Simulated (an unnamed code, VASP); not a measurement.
K3TaO3: VASP beside the unnamed code

Contents of INCAR:

```
SYSTEM = K3TaO3
ALGO = Normal
EDIFF = 1E-7
EDIFFG = -0.08
ENCUT = 700
GGA = PE
GGA_COMPAT = .FALSE.
IBRION = 2
ISIF = 3
ISMEAR = 0
LASPH = .TRUE.
LCHARG = .FALSE.
LREAL = .FALSE.
LWAVE = .FALSE.
NELM = 120
NELMIN = 4
NSW = 36
PREC = Accurate
SIGMA = 0.15
```

KPOINTS

```
k-points
0
G
  2 2 3
  0 0 0
```

The input POSCAR:

```
K3TaO3
1.0
    8.0400000000      0.0000000000      0.0000000000
   -4.0200000000      6.9628442500      0.0000000000
    0.0000000000      0.0000000000      5.2000000000
K Ta O
6 2 6
Direct
    0.0000000000      0.6200000000      0.2500000000
    0.3800000000      0.0000000000      0.7500000000
    0.3800000000      0.3800000000      0.2500000000
    0.6200000000      0.6200000000      0.7500000000
    0.0000000000      0.3800000000      0.7500000000
    0.6200000000      0.0000000000      0.2500000000
    0.0000000000      0.0000000000      0.0000000000
    0.0000000000      0.0000000000      0.5000000000
    0.7980000000      0.0000000000      0.7500000000
    0.2020000000      0.2020000000      0.7500000000
    0.7980000000      0.7980000000      0.2500000000
    0.0000000000      0.2020000000      0.2500000000
    0.2020000000      0.0000000000      0.2500000000
    0.0000000000      0.7980000000      0.7500000000
```

Input for the unnamed code:

```yaml
crystal:
  lattice:
    - [8.04, 0.0, 0.0]
    - [-4.02, 6.96284425, 0.0]
    - [0.0, 0.0, 5.2]
  atoms:
    - { symbol: K, position: [0.0, 0.62, 0.25] }
    - { symbol: K, position: [0.38, 0.0, 0.75] }
    - { symbol: K, position: [0.38, 0.38, 0.25] }
    - { symbol: K, position: [0.62, 0.62, 0.75] }
    - { symbol: K, position: [0.0, 0.38, 0.75] }
    - { symbol: K, position: [0.62, 0.0, 0.25] }
    - { symbol: Ta, position: [0.0, 0.0, 0.0] }
    - { symbol: Ta, position: [0.0, 0.0, 0.5] }
    - { symbol: O, position: [0.798, 0.0, 0.75] }
    - { symbol: O, position: [0.202, 0.202, 0.75] }
    - { symbol: O, position: [0.798, 0.798, 0.25] }
    - { symbol: O, position: [0.0, 0.202, 0.25] }
    - { symbol: O, position: [0.202, 0.0, 0.25] }
    - { symbol: O, position: [0.0, 0.798, 0.75] }
basis:
  ecutwfc: 420
kpoints:
  mp_grid: { grid: [2, 2, 3] }
hamiltonian:
  xc: pbe
scf:
  occupations: { method: gaussian, width: 0.15 }
  lower_state_search: "off"
output:
  forces: true
  stress: true
  eigenvalues: true
relax:
  adjacent_minimum: "off"
  f_tol: 0.08
  max_steps: 16
  cell: { stress_tol: 0.8 }
```

Alike in both runs: task relaxation of cell and atoms; functional PBE; k mesh 2 × 2 × 3; occupations gaussian, width 0.15 eV; no spin polarisation.

|  | VASP | unnamed code |
| --- | --- | --- |
| version | VASP 6.6.1 | unnamed code |
| potentials or method | VASP PAW PBE potentials, release 64 (K_sv, Ta_sv_GW, O) | scalar-relativistic, plane waves, PAW |
| plane-wave cutoff (eV) | 700 | 420 |
| valence electrons in the cell | 116 | 116 |

|  | VASP | unnamed code | unnamed code less VASP |
| --- | --- | --- | --- |
| gap on the k mesh at the Fermi level, each at its own relaxed structure (eV) | none | none | - |
| relaxed volume (Å³/atom) | 31.28 | 30.67 | -0.610 |
| relaxed length of the cell vector where the two differ most in proportion (Å) | 9.836 | 9.724 | -0.1117 |

A gap of «none» marks a metal or a gap that the smearing closes.

The k mesh is coarse, so the values compare programs but aren't converged. Neither program's run includes spin-orbit coupling. Noted on VASP's run: the volume moved by over 15 %.

Time and hardware:

- unnamed code: 89 s of wall time on 1 thread of an AMD EPYC 7R43 (Zen 3), started by `dft run input.yaml --threads 1 --pin off --max-ram 2560MiB --backend cpu --events-out ev --progress --plain --runs-dir out`.

Each run was timed once on a shared host, so it is rough. The unnamed code's time covers its whole relaxation, of 10 steps. The unnamed code was a development build. These times show the scale of the cost.
